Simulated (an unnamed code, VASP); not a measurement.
## Ta2N: VASP beside the unnamed code

Contents of INCAR:

```
PREC = Accurate
ENCUT = 520
EDIFF = 1E-6
ISMEAR = 0
SIGMA = 0.15
LREAL = F
LASPH = T
NELM = 80
ALGO = Normal
ISIF = 2
LWAVE = F
LCHARG = T
LELF = T
LVHAR = T
NBANDS = 50
```

The input KPOINTS:

```
Automatic mesh
0
Gamma
  9 9 8
```

The input POSCAR:

```
Ta2N
1.0
    5.1609728685      0.0000000000      0.0000000000
   -2.5804864342      4.4695336123      0.0000000000
    0.0000000000      0.0000000000      5.0128529472
Ta N
6 3
Direct
    0.6191173904      0.6191173904      0.7526041962
    0.0000000000      0.3808826096      0.7526041962
    0.3808826096      0.0000000000      0.7526041962
    0.3808826096      0.3808826096      0.2473958038
    0.0000000000      0.6191173904      0.2473958038
    0.6191173904      0.0000000000      0.2473958038
    0.6666666667      0.3333333333      0.5000000000
    0.3333333333      0.6666666667      0.5000000000
    0.0000000000      0.0000000000      0.0000000000
```

Input for the unnamed code:

```yaml
crystal:
  lattice:
    - [5.1609728685, 0.0, 0.0]
    - [-2.5804864342, 4.4695336123, 0.0]
    - [0.0, 0.0, 5.0128529472]
  atoms:
    - { symbol: Ta, position: [0.6191173904, 0.6191173904, 0.7526041962] }
    - { symbol: Ta, position: [0.0, 0.3808826096, 0.7526041962] }
    - { symbol: Ta, position: [0.3808826096, 0.0, 0.7526041962] }
    - { symbol: Ta, position: [0.3808826096, 0.3808826096, 0.2473958038] }
    - { symbol: Ta, position: [0.0, 0.6191173904, 0.2473958038] }
    - { symbol: Ta, position: [0.6191173904, 0.0, 0.2473958038] }
    - { symbol: "N", position: [0.6666666667, 0.3333333333, 0.5] }
    - { symbol: "N", position: [0.3333333333, 0.6666666667, 0.5] }
    - { symbol: "N", position: [0.0, 0.0, 0.0] }
basis:
  ecutwfc: 520.0
kpoints:
  mp_grid: { grid: [9, 9, 8] }
hamiltonian:
  xc: lda
  pseudopotentials: { kind: paw, paw: { folder: soft_1 } }
scf:
  occupations: { method: gaussian, width: 0.15 }
output:
  forces: true
  stress: true
  eigenvalues: true
```

Alike in both runs: task single point; functional LDA; k mesh 9 × 9 × 8; occupations gaussian, width 0.15 eV; no spin polarisation.

```csv
,VASP,unnamed code
version,VASP 6.6.1,unnamed code
potentials or method,"VASP PAW LDA potentials, release 64 (Ta_pv, N), cutoff 520 eV","scalar-relativistic, plane waves, PAW"
valence electrons in the cell,81,93
```

The unnamed code gave:

- gap on the k mesh at the Fermi level (eV): none
- pressure (GPa): 16.4
- traceless stress, the component that is largest in VASP (GPa): -8.22
- rms of the force components (eV/Å): 3.089

What did VASP give for the same quantities?

gap on the k mesh at the Fermi level (eV): none; pressure (GPa): 18.2; traceless stress, the component that is largest in VASP (GPa): -8.21; rms of the force components (eV/Å): 3.115.

LDA's correlation is that of Perdew and Zunger in VASP and of Perdew and Wang (1992) in the unnamed code. Atom by atom the forces differ by 0.030 eV/Å (rms over components). A gap of «none» marks a metal or a gap that the smearing closes. VASP's potentials hold 81 valence electrons a cell and the unnamed code's 93, so a difference there can come from the potentials and not from the codes.

Spin-orbit coupling is off throughout.

Cost of the runs:

- unnamed code: 9.2 s of wall time on 4 threads of an AMD EPYC 7R43 (Zen 3), started by `dft run input.yaml --threads 4 --pin off --max-ram 8192MiB --backend cpu --events-out ev --progress --plain --runs-dir out`.

Each time is that of a single run on a host shared with other jobs, which can slow it. A run may also have computed things that aren't shown. The unnamed code was a development build. These times show the scale of the cost.
